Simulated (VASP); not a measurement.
Wanted: the native input for a VASP 6.6.1 run.

- Task: single point
- Functional: PBE
- Potentials or basis: VASP PAW PBE potentials, release 64 (Co, Si)
- Cutoff: 520 eV
- k mesh: 10 × 10 × 8
- Occupations: gaussian, width 0.1 eV
- Spin: no spin polarisation
- Dipole correction: no
- Further INCAR settings: ALGO = Normal; EDIFF = 1e-06; NBANDS = 26

The structure of CoSi2 lies in POSCAR:

```
CoSi2
1.0
    2.6397399725      2.6397399725      0.0000000000
   -2.6397399725      2.6397399725      0.0000000000
    0.0000000000      0.0000000000      5.4081170198
Co Si
2 4
Direct
    0.0000000000      0.0000000000      0.0000000000
    0.5000000000      0.5000000000      0.5000000000
    0.0000000000      0.5000000000      0.7500000000
    0.5000000000      0.0000000000      0.7500000000
    0.5000000000      0.0000000000      0.2500000000
    0.0000000000      0.5000000000      0.2500000000
```

This cell differs from its parent crystal: biaxial strain in the a-b plane: -1.5 %.

The input as run:

INCAR

```
PREC = Accurate ; ENCUT = 520
EDIFF = 1E-6 ; ISMEAR = 0
SIGMA = 0.1 ; LREAL = False
LASPH = True ; NELM = 100
ALGO = Normal ; ISIF = 2
LWAVE = False ; LCHARG = False
GGA = PE ; NBANDS = 26
```

KPOINTS

```
regular mesh
0
Gamma
  10 10 8
```

Potentials or basis: VASP PAW PBE potentials, release 64 (Co, Si).

Run with:

```sh
$ cat potpaw_PBE.64/Co/POTCAR potpaw_PBE.64/Si/POTCAR > POTCAR
$ mpirun -np 1 vasp_std > vasp.out
```

Results of the run:

```
Pressure               : 3.9 GPa
Band gap on the k mesh : zero (bands 17 and 18 overlap by 3.27 eV)
```

Caveat: the cell differs from its parent crystal (biaxial strain in the a-b plane: -1.5 %); the cell stands under pressure; the run has no spin polarisation.

Run time: 92 s on 1 thread of Intel(R) Xeon(R) 6975P-C (Granite Rapids) (shared host), peak memory 0.3 GiB.
